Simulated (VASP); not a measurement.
The system is CdCu3.

```
Cd Cu
1.0
     3.82570    0.00000    0.00000
     0.00000    3.82570    0.00000
     0.00000    0.00000    3.82570
Cd Cu
1 3
Direct
  0.00000 0.00000 0.00000
  0.00000 0.50000 0.50000
  0.50000 0.00000 0.50000
  0.50000 0.50000 0.00000
```

| Property | Result |
| --- | --- |
| Program | VASP 6.6.1 |
| Task | relaxation of cell and atoms |
| Functional | PBEsol |
| Dispersion | D3(BJ) |
| Potentials or basis | VASP PAW PBE potentials, release 64 (Cd_sv_GW, Cu_sv_GW) |
| Cutoff | 820 eV |
| k mesh | 6 × 6 × 6 |
| Occupations | fermi-dirac, width 0.15 eV |
| Spin | no spin polarisation |

At the start: pressure -12.7 GPa; volume 14.00 Å³/atom.

**Question.** Where does the relaxation end?

**Answer.** Over 5 steps the energy falls by 57.9 meV/atom and the volume is 12.67 Å³/atom (-9.5 %); space group Pm-3m (No. 221, to 0.1 Å) before and after.

Step by step:
```csv
step,energy change (eV),largest force (eV/Å),pressure (GPa),volume (Å³)
1,0.0000,0.0000,-12.72,55.99
2,-0.1156,0.0000,12.28,47.46
3,-0.2317,0.0000,-0.16,50.71
4,-0.2317,0.0000,0.14,50.61
5,-0.2317,0.0000,-0.04,50.69
```

Final structure:
```
Cd Cu
1.0
     3.70084    0.00000    0.00000
     0.00000    3.70084    0.00000
     0.00000    0.00000    3.70084
Cd Cu
1 3
Direct
  0.00000 0.00000 0.00000
  0.00000 0.50000 0.50000
  0.50000 0.00000 0.50000
  0.50000 0.50000 0.00000
```

Caveat: the PAW data sets were made with another functional, which shifts forces and pressure a little.

The PBEsol+D3(BJ) cell relaxation behind this (4 atoms in its input) took 8.8 min of wall time on one MPI rank of Intel Xeon Platinum 8488C (Sapphire Rapids). The command was `mpirun -np 1 vasp_std > vasp.out`. The host was shared, so the time is rough.
